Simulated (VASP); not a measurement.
# Hf2MgO (P6/mmm) in VASP: single point with PBE

Aim: the single point of Hf2MgO with PBE.

Program: VASP 6.6.1. These are calculated values, not measurements. Logs are shortened: lines on timing, memory, paths and dates and some standing lists are left out, and cuts for length are marked.

**1. The cell of the first run**

It takes space group P6/mmm (No. 191, hexagonal). The conventional cell has a = 3.131 Å, b = 3.131 Å, c = 10.064 Å, α = 90.00°, β = 90.00°, γ = 120.00°. Mg (site symmetry 6/mmm) has 2 Hf at 3.11 Å and 6 Mg at 3.13 Å within 4.1 Å. Within 2.5 Å of Hf (site symmetry 6mm) lie 1 O at 1.92 Å. O (site symmetry 6/mmm) has 2 Hf at 1.92 Å within 2.5 Å.

The cell was generated, and may not be a known phase.

**2. Single point, PBE**

Contents of INCAR:

```
  PREC = Accurate
  ENCUT = 600
  EDIFF = 1E-6
  ISMEAR = 0
  SIGMA = 0.1
  LREAL = F
  LASPH = T
  NELM = 120
  ALGO = Normal
  ISIF = 2
  LWAVE = F
  LCHARG = T
  GGA = PE
  LELF = T
  LVHAR = T
  NBANDS = 22
  GGA_COMPAT = F
```

Contents of KPOINTS:

```
Automatic mesh
0
Gamma
  6 6 4
```

Contents of POSCAR:

```
Hf2MgO
1.0
    3.1310954928     -0.0000000027      0.0000000000
   -1.5655477441      2.7116082398      0.0000000000
    0.0000000000      0.0000000000     10.0638930996
Mg Hf O
1 2 1
Direct
    0.0000000000      0.0000000000      0.5000000000
    0.0000000000      0.0000000000      0.1910550383
    0.0000000000      0.0000000000      0.8089449617
    0.0000000000      0.0000000000      0.0000000000
```

Potentials or basis: VASP PAW PBE potentials, release 64 (Mg, Hf_pv, O).

Launch:

```
cat potpaw_PBE.64/Mg/POTCAR potpaw_PBE.64/Hf_pv/POTCAR potpaw_PBE.64/O/POTCAR > POTCAR
mpirun -np 1 vasp_std > vasp.out
```

OUTCAR:

```text
PREC = Accurate
   ENCUT = 600
   EDIFF = 1E-6
   ISMEAR = 0
   LREAL = F
   LASPH = T
   NELM = 120
   ISIF = 2
   GGA = PE

 ion  position               nearest neighbor table
   1  0.000  0.000  0.500-   2 3.11   3 3.11
   2  0.000  0.000  0.191-   4 1.92   1 3.11   3 3.85
   3  0.000  0.000  0.809-   4 1.92   1 3.11   2 3.85
   4  0.000  0.000  0.000-   2 1.92   3 1.92

  LATTYP: Found a hexagonal cell.
 ALAT       =     3.1310954928
 C/A-ratio  =     3.2141763554

  Lattice vectors:

 A1 = (   3.1310954928,  -0.0000000027,   0.0000000000)
 A2 = (  -1.5655477441,   2.7116082398,   0.0000000000)
 A3 = (   0.0000000000,   0.0000000000,  10.0638930996)

Analysis of symmetry for initial positions (statically):
=====================================================================
 Subroutine PRICEL returns:
 Original cell was already a primitive cell.

 Routine SETGRP: Setting up the symmetry group for a
 hexagonal supercell.

 Subroutine GETGRP returns: Found 24 space group operations
 (whereof 24 operations were pure point group operations)
 out of a pool of 24 trial point group operations.

The static configuration has the point symmetry D_6h.

Analysis of symmetry for dynamics (positions and initial velocities):
=====================================================================
 Subroutine PRICEL returns:
 Original cell was already a primitive cell.

 Routine SETGRP: Setting up the symmetry group for a
 hexagonal supercell.

 Subroutine GETGRP returns: Found 24 space group operations
 (whereof 24 operations were pure point group operations)
 out of a pool of 24 trial point group operations.

The dynamic configuration has the point symmetry D_6h.

 Subroutine INISYM returns: Found 24 space group operations
 (whereof 24 operations are pure point group operations),
 and found     1 'primitive' translations

----------------------------------------------------------------------------------------

                                     Primitive cell

  volume of cell :      85.4455

  direct lattice vectors                    reciprocal lattice vectors
     3.131095493 -0.000000003  0.000000000     0.319377037  0.184392418  0.000000000
[... 82 lines left out ...]
   LSORBIT =      F    spin-orbit coupling
   LASPH  =      T    aspherical Exc in radial PAW
   ENCUT  =  600.0 eV  44.10 Ry    6.64 a.u.   6.25  6.25 20.10*2*pi/ulx,y,z
   NELM   =    120;   NELMIN=  2; NELMDL= -5     # of ELM steps
   EDIFF  = 0.1E-05   stopping-criterion for ELM
   LREAL  =      F    real-space projection
   EDIFFG = 0.1E-04   stopping-criterion for IOM
   NSW    =      0    number of steps for IOM
   IBRION =     -1    ionic relax: 0-MD 1-quasi-New 2-CG
   NFREE  =      0    steps in history (QN), initial steepest desc. (CG)
   ISIF   =      2    stress and relaxation
   ISYM   =      2    0-nonsym 1-usesym 2-fastsym
   POTIM  = 0.5000    time-step for ionic-motion
   TEBEG  =    0.0;   TEEND  =   0.0 temperature during run
   PSTRESS=    0.0 pullay stress
   NELECT =      28.0000    total number of electrons
   NUPDOWN=      -1.0000    fix difference up-down
   EMIN   =  10.00;   EMAX   =-10.00  energy-range for DOS
   EFERMI =   0.00;   METHOD = LEGACY
   ISMEAR =     0;   SIGMA  =   0.10  broadening in eV -4-tet -1-fermi 0-gaus
   EFERMI_NEDOS =   21; number of points for ismear=-14 and -15
   IALGO  =     38    algorithm
   IMIX   =      4    mixing-type and parameters
     AMIX     =   0.40;   BMIX     =  1.00
     AMIX_MAG =   1.60;   BMIX_MAG =  1.00
  volume/ion in A,a.u.               =      21.36       144.15
  Fermi-wavevector in a.u.,A,eV,Ry     =   1.128663  2.132864 17.332202  1.273881
  Thomas-Fermi vector in A             =   2.265354
   LORBIT       =      0    0 simple, 1 ext, 2 COOP (PROOUT), +10 PAW based schemes
   GGA     = PE    functional components
   LHFCALC =     F    Hartree Fock is set to
   AEXX    =    0.0000 exact exchange contribution
   IVDW    =     0    specifies the selected vdW correction
   LEPSILON=     F    determine dielectric tensor
   LRPA    =     F    only Hartree local field effects (RPA)
 non-spin polarized calculation
 Gauss-broadening in eV      SIGMA  =   0.10
  energy-cutoff  :      600.00
  volume of cell :       85.45
 maximum number of plane-waves:      2896
 NGX is ok and might be reduce to    28

 number of electron      28.0000002 magnetization

 Free energy of the ion-electron system (eV)
  ---------------------------------------------------
  ext. energy  EPLUGINS =         0.00000000
  ---------------------------------------------------
  free energy    TOTEN  =       -29.20024878 eV

  energy without entropy =      -29.16759342  energy(sigma->0) =      -29.18392110

 E-fermi :   3.1221     XC(G=0):  -9.8041

 val. band max:        3.1216517182   @ k =   0.3333   0.3333   0.5000
 cond. band min:       3.1469052970   @ k =   0.3333   0.3333   0.2500
 fundamental gap:      0.0252535789
 Fermi energy:         3.1220550498

 k-point     1 :       0.0000    0.0000    0.0000
  band No.  band energies     occupation
      1     -28.0271      2.00000
      2     -27.8477      2.00000
      3     -27.2777      2.00000
      4     -27.2777      2.00000
      5     -27.2731      2.00000
      6     -27.2731      2.00000
[... 514 lines left out ...]
     21       5.8384      0.00000
     22       5.8384      0.00000

------------------------ aborting loop because EDIFF is reached ----------------------------------------

  FORCE on cell =-STRESS in cart. coord.  units (eV):
  Direction    XX          YY          ZZ          XY          YZ          ZX
  --------------------------------------------------------------------------------------
  -------------------------------------------------------------------------------------
  Total       -0.1579755     -0.1579755     -0.4673814      0.0000000      0.0000000      0.0000000
  in kB       -2.9621766     -2.9621766     -8.7638050      0.0000000      0.0000000      0.0000000
  external PRESSURE =      -4.8960528 kB  Pullay stress =       0.0000000 kB

 VOLUME and BASIS-vectors are now :
 -----------------------------------------------------------------------------
  energy-cutoff  :      600.00
  volume of cell :       85.45
      direct lattice vectors                 reciprocal lattice vectors
     3.131095493 -0.000000003  0.000000000     0.319377037  0.184392418  0.000000000
    -1.565547744  2.711608240  0.000000000     0.000000000  0.368784836  0.000000000
     0.000000000  0.000000000 10.063893100     0.000000000  0.000000000  0.099365125

 POSITION                                       TOTAL-FORCE (eV/Angst)
 -----------------------------------------------------------------------------------
      0.00000      0.00000      5.03195         0.000000     -0.000000      0.000000
      0.00000      0.00000      1.92276         0.000000      0.000000     -0.130193
      0.00000      0.00000      8.14114        -0.000000     -0.000000      0.130193
      0.00000      0.00000      0.00000         0.000000     -0.000000      0.000000
 -----------------------------------------------------------------------------------
    total drift:                               -0.000000     -0.000000      0.000000

  FREE ENERGIE OF THE ION-ELECTRON SYSTEM (eV)
  ---------------------------------------------------
  free  energy   TOTEN  =       -29.2002487837 eV

  energy  without entropy=      -29.1675934152  energy(sigma->0) =      -29.18392110
```

OSZICAR:

```text
N       E                     dE             d eps       ncg     rms          rms(c)
DAV:   1     0.108947027153E+03    0.10895E+03   -0.15159E+04   940   0.127E+03
DAV:   2    -0.248985981615E+02   -0.13385E+03   -0.12750E+03  1132   0.286E+02
DAV:   3    -0.322601132886E+02   -0.73615E+01   -0.72513E+01  1170   0.473E+01
DAV:   4    -0.323695955234E+02   -0.10948E+00   -0.10913E+00  1084   0.632E+00
DAV:   5    -0.323717424271E+02   -0.21469E-02   -0.21422E-02  1254   0.728E-01    0.626E+01
DAV:   6    -0.294770386829E+02    0.28947E+01   -0.14598E+01   954   0.203E+01    0.397E+01
DAV:   7    -0.295610319235E+02   -0.83993E-01   -0.40864E+00  1054   0.114E+01    0.937E+00
DAV:   8    -0.291991976421E+02    0.36183E+00   -0.13657E+00  1098   0.616E+00    0.148E+00
DAV:   9    -0.292033258268E+02   -0.41282E-02   -0.11261E-01  1052   0.158E+00    0.142E+00
DAV:  10    -0.292003887665E+02    0.29371E-02   -0.92386E-03  1086   0.559E-01    0.434E-01
DAV:  11    -0.292003121736E+02    0.76593E-04   -0.99474E-04  1108   0.188E-01    0.317E-01
DAV:  12    -0.292002601391E+02    0.52035E-04   -0.38916E-04  1198   0.129E-01    0.617E-02
DAV:  13    -0.292002492970E+02    0.10842E-04   -0.53204E-05  1130   0.481E-02    0.170E-02
DAV:  14    -0.292002487837E+02    0.51328E-06   -0.55001E-06  1056   0.150E-02
   1 F= -.29200249E+02 E0= -.29183921E+02  d E =-.326554E-01
```

stdout:

```text
POSCAR found type information on POSCAR MgHfO
 POSCAR found :  3 types and       4 ions
 scaLAPACK will be used
 LDA part: xc-table for (Slater+PW92), standard interpolation
 POSCAR, INCAR and KPOINTS ok, starting setup
 FFT: planning ... GRIDC
 FFT: planning ... GRID_SOFT
 FFT: planning ... GRID
 WAVECAR not read
 entering main loop
```

Wall time 62 s (1 thread of Intel Xeon 8481C, shared host); peak memory 0.26 GiB.

What came out:

```yaml
Free_energy: -29.2002 eV
Pressure: -0.5 GPa
Largest_force: 0.130 eV/Å
Band_gap_on_the_k_mesh: zero (bands 14 and 15 overlap by 0.31 eV)
```

Forces on the atoms (eV/Å):
```
Mg   0.000  0.000  0.000
Hf   0.000  0.000 -0.130
Hf   0.000  0.000  0.130
O    0.000  0.000  0.000
```

Stress tensor (GPa, compression positive):
```
-0.30  0.00  0.00
 0.00 -0.30  0.00
 0.00  0.00 -0.88
```

Caveat: the k points lie up to 0.39 Å⁻¹ apart; spin-orbit coupling is left out, which moves the levels of the heavy elements.

The gap in the log of VASP goes by the Fermi energy; the results here count the filled bands.